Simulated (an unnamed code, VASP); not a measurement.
One calculation of Hg, two programs

```xyz
4
Lattice="3.0797 0.0000 0.0000 -1.5399 2.6671 0.0000 0.0000 0.0000 10.3665" Properties=species:S:1:pos:R:3 pbc="T T T"
Hg   -1.5399    2.6671    0.0000
Hg   -1.5399    2.6671    5.1833
Hg    0.0000    1.7781    2.5916
Hg    1.5399    0.8890    7.7749
```

Alike in both runs: task single point; functional LDA; k mesh 13 × 13 × 4; occupations fermi-dirac, width 0.1 eV; no spin polarisation.

```csv
,VASP,unnamed code
version,VASP 6.6.1,unnamed code
potentials or method,"VASP PAW LDA potentials, release 64 (Hg), cutoff 520 eV","plane waves (420 eV) with PAW, scalar-relativistic"
valence electrons in the cell,48,80
```

|  | VASP | unnamed code | unnamed code less VASP |
| --- | --- | --- | --- |
| pressure (GPa) | 2.9 | 2.2 | -0.73 |
| traceless stress, the component that is largest in VASP (GPa) | -0.30 | -0.28 | +0.020 |

LDA's correlation is that of Perdew and Zunger in VASP and of Perdew and Wang (1992) in the unnamed code. VASP's potentials hold 48 valence electrons a cell and the unnamed code's 80, so a difference there can come from the potentials and not from the codes.

Neither program's run includes spin-orbit coupling.

Run times:

- unnamed code: 6.9 s of wall time on 2 threads of an Arm Neoverse V1.

Each run was timed once on a shared host, so it is rough. A run may also have computed things that aren't shown. The unnamed code was a development build. These times show the scale of the cost.
